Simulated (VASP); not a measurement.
Write the native input for VASP 6.6.1 that does the following.

| Property | Result |
| --- | --- |
| Task | single point |
| Functional | r2SCAN |
| Potentials or basis | VASP PAW PBE potentials, release 64 (B, P) |
| Cutoff | 520 eV |
| k mesh | 4 × 4 × 4 |
| Occupations | fermi-dirac, width 0.052 eV |
| Spin | no spin polarisation |
| Dipole correction | no |
| Further INCAR settings | LREAL = Auto; ALGO = Normal; EDIFF = 1e-07; NBANDS = 46 |

Crystal: BP.

```xyz
16
Lattice="0.0000 4.3108 4.3108 4.3108 0.0000 4.3108 4.3108 4.3108 0.0000" Properties=species:S:1:pos:R:3 pbc="T T T"
B     0.0035   -0.3332   -0.0270
B     2.3277    1.9260   -0.2267
B     1.8745    0.2240    2.2323
B     4.2093    2.0928    2.2189
B     0.0738    2.2553    2.1195
B     2.1591    4.4439    2.3055
B     2.3848    2.0317    4.4605
B     4.3940    4.1832    4.4117
P     2.0502    2.1782    2.1316
P     4.1359    4.1959    2.1336
P     4.3161    2.3009    4.2607
P     6.6304    4.4050    4.2796
P     2.2468    4.2594    4.3999
P     4.2513    6.3651    4.2408
P     4.3427    4.3881    6.4734
P     6.4493    6.5406    6.4793
```

The input as run:

POSCAR

```
BP
1.0
    0.0000000000      4.3108489554      4.3108489554
    4.3108489554      0.0000000000      4.3108489554
    4.3108489554      4.3108489554      0.0000000000
B P
8 8
Direct
   -0.0421843822      0.0359190270     -0.0351108335
   -0.0728956183      0.0203045852      0.5196649252
    0.0674887947      0.4503500401     -0.0155243203
    0.0118772429      0.5028401650      0.4735981291
    0.4988606704     -0.0071920868      0.0243186437
    0.5324149660      0.0024061386      0.4984569216
    0.4764048848      0.5583200722     -0.0050998075
    0.4872467168      0.5361561084      0.4831433487
    0.2620846872      0.2323886804      0.2432092868
    0.2544228553      0.2405146900      0.7189093221
    0.2604557737      0.7279154367      0.2732984877
    0.2382616535      0.7544945401      0.7835834739
    0.7437627793      0.2769002144      0.2442989794
    0.7370498324      0.2467102214      0.7394695414
    0.7560903974      0.7455692680      0.2618295170
    0.7621067298      0.7409190239      0.7551387287
```

INCAR.step1

```
ALGO = Normal
EDIFF = 1E-4
ENCUT = 520
GGA = PE
ISMEAR = -1
LASPH = True
LCHARG = False
LREAL = Auto
LWAVE = True
NBANDS = 46
NELM = 80
PREC = Accurate
SIGMA = 0.052
```

INCAR.step2

```
ALGO = Normal
EDIFF = 1E-7
ENCUT = 520
ISIF = 2
ISMEAR = -1
ISTART = 1
LASPH = True
LCHARG = False
LMIXTAU = True
LREAL = Auto
LWAVE = False
METAGGA = R2SCAN
NBANDS = 46
NELM = 80
PREC = Accurate
SIGMA = 0.052
```

KPOINTS

```
k-points
0
Gamma
  4 4 4
```

Potentials or basis: VASP PAW PBE potentials, release 64 (B, P).

The run is started by

```bash
$ cat potpaw_PBE.64/B/POTCAR potpaw_PBE.64/P/POTCAR > POTCAR
$ cp INCAR.step1 INCAR
$ mpirun -np 1 vasp_std > vasp.out
$ cp INCAR.step2 INCAR
$ mpirun -np 1 vasp_std > vasp.out
```

It gave:

The pressure is 6.8 GPa, the largest force is 1.257 eV/Å and the band gap on the k mesh is zero (band 32 reaches 10.25 eV, above the bottom of band 33 at 9.36 eV).

Caveat: the PAW data sets were made with another functional, which shifts forces and pressure a little.

Run time: 18 min on 1 thread of AMD EPYC 9R45 96-Core Processor (Zen 5), on a shared host, peak memory 0.39 GiB.
